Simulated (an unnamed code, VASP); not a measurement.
**One calculation of SiSeF2, two programs**

```
Si Se F
1.0
     4.82033    0.00000    0.00000
     0.00000    4.82033    0.00000
     0.00000    0.00000    2.64275
Si Se F
1 1 2
Direct
  0.50000 0.50000 0.50000
  0.00000 0.00000 0.00000
  0.00000 0.50000 0.00000
  0.50000 0.00000 0.00000
```

Alike in both runs: functional PBE; k mesh 10 × 10 × 18; occupations gaussian, width 0.1 eV; no spin polarisation.

The unnamed code relaxed the structure, and its values are those at the end. VASP's run is a single point on that final structure, the one shown.

```csv
,VASP,unnamed code
version,VASP 6.6.1,unnamed code
potentials or method,"VASP PAW PBE potentials, release 64 (Si, Se, F)","scalar-relativistic, plane waves, PAW"
plane-wave cutoff (eV),520,420
valence electrons in the cell,24,34
```

|  | VASP | unnamed code | unnamed code less VASP |
| --- | --- | --- | --- |
| gap on the k mesh at the Fermi level (eV) | none | none | - |
| pressure (GPa) | -0.2 | 0.0 | +0.21 |

A gap of «none» marks a metal or a gap that the smearing closes. With one functional, cell and mesh, what is left measures potentials, basis and numerics. VASP's potentials hold 24 valence electrons a cell and the unnamed code's 34, so a difference there can come from the potentials and not from the codes.

Time and hardware:

|  | unnamed code | VASP |
| --- | --- | --- |
| wall time | 135 s | not given |
| run on | 1 thread | 1 core |
| processor | Intel Xeon at 2.7 GHz | Intel Xeon 6975P-C (Granite Rapids) |
| launch command | `dft run input.yaml --threads 1 --pin off --max-ram 2560MiB --backend cpu --events-out ev --progress --plain --runs-dir out` | `mpirun -np 1 vasp_std > vasp.out` |

Each time is that of a single run on a shared host, so it is rough. The unnamed code's time covers its whole relaxation, of 6 steps. The unnamed code was a development build. These times show the scale of the cost.
